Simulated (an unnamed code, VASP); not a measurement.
**Two plane-wave programs on MgZrH5**

File INCAR:

```
PREC     = Accurate       # precision mode
ENCUT    = 600            # plane-wave cutoff, eV
EDIFF    = 1E-6           # SCF threshold, eV
ISMEAR   = 0              # smearing method
SIGMA    = 0.1            # smearing width, eV
LREAL    = F              # projectors in reciprocal space
LASPH    = T              # aspherical terms in the spheres
NELM     = 80             # most SCF steps
ALGO     = Normal         # electronic algorithm
ISIF     = 3              # what is computed and relaxed
LWAVE    = F              # write WAVECAR
LCHARG   = F              # write CHGCAR
GGA      = PE             # functional
IBRION   = 2              # ionic algorithm
NSW      = 90             # ionic steps
EDIFFG   = -0.04          # ionic threshold
```

The input KPOINTS:

```
Automatic mesh
0
Gamma
  6 6 4
```

File POSCAR:

```
MgZrH5
1.0
    3.2516519700      0.0000000000      0.0000000000
    0.0000000000      3.2516519700      0.0000000000
    0.0000000000      0.0000000000      5.8509846700
Mg Zr H
1 1 5
Direct
    0.5000000000      0.5000000000      0.0000000000
    0.0000000000      0.0000000000      0.5000000000
    0.0000000000      0.5000000000      0.3029820900
    0.0000000000      0.5000000000      0.6970179100
    0.5000000000      0.0000000000      0.3029820900
    0.5000000000      0.0000000000      0.6970179100
    0.0000000000      0.0000000000      0.0000000000
```

Input for the unnamed code:

```yaml
crystal:
  lattice:
    - [3.25165197, 0.0, 0.0]
    - [0.0, 3.25165197, 0.0]
    - [0.0, 0.0, 5.85098467]
  atoms:
    - { symbol: Mg, position: [0.5, 0.5, 0.0] }
    - { symbol: Zr, position: [0.0, 0.0, 0.5] }
    - { symbol: H, position: [0.0, 0.5, 0.30298209] }
    - { symbol: H, position: [0.0, 0.5, 0.69701791] }
    - { symbol: H, position: [0.5, 0.0, 0.30298209] }
    - { symbol: H, position: [0.5, 0.0, 0.69701791] }
    - { symbol: H, position: [0.0, 0.0, 0.0] }
basis:
  ecutwfc: 420
kpoints:
  mp_grid: { grid: [6, 6, 4] }
hamiltonian:
  xc: pbe
scf:
  occupations: { method: gaussian, width: 0.1 }
  lower_state_search: "off"
output:
  forces: true
  stress: true
  eigenvalues: true
relax:
  adjacent_minimum: "off"
  f_tol: 0.04
  max_steps: 70
  cell: { stress_tol: 0.4 }
```

Change from the starting cell: species swapped into the TlPPt5 type (P4/mmm, No. 123).

Alike in both runs: task relaxation of cell and atoms; functional PBE; k mesh 6 × 6 × 4; occupations gaussian, width 0.1 eV; no spin polarisation.

|  | VASP | unnamed code |
| --- | --- | --- |
| version | VASP 6.6.1 | unnamed code |
| potentials or method | VASP PAW PBE potentials, release 64 (Mg, Zr_sv, H) | scalar-relativistic, plane waves, PAW |
| plane-wave cutoff (eV) | 600 | 420 |
| valence electrons in the cell | 19 | 27 |

```tsv
	VASP	unnamed code	unnamed code less VASP
gap on the k mesh at the Fermi level, each at its own relaxed structure (eV)	none	none	-
relaxed volume (Å³/atom)	7.76	7.78	+0.024
relaxed length of the cell vector where the two differ most in proportion (Å)	3.511	3.517	+0.0059
```

A gap of «none» marks a metal or a gap that the smearing closes. VASP's potentials hold 19 valence electrons a cell and the unnamed code's 27, so a difference there can come from the potentials and not from the codes.

Time and hardware:

- unnamed code: 38 s of wall time on 1 thread of an Arm Neoverse N1, started by `dft run input.yaml --threads 1 --pin off --max-ram 2048MiB --backend cpu --events-out ev --progress --plain --runs-dir out`.

Each run was timed once on a host shared with other jobs, which can slow it. The unnamed code's time covers its whole relaxation, of 9 steps. The unnamed code was a development build.
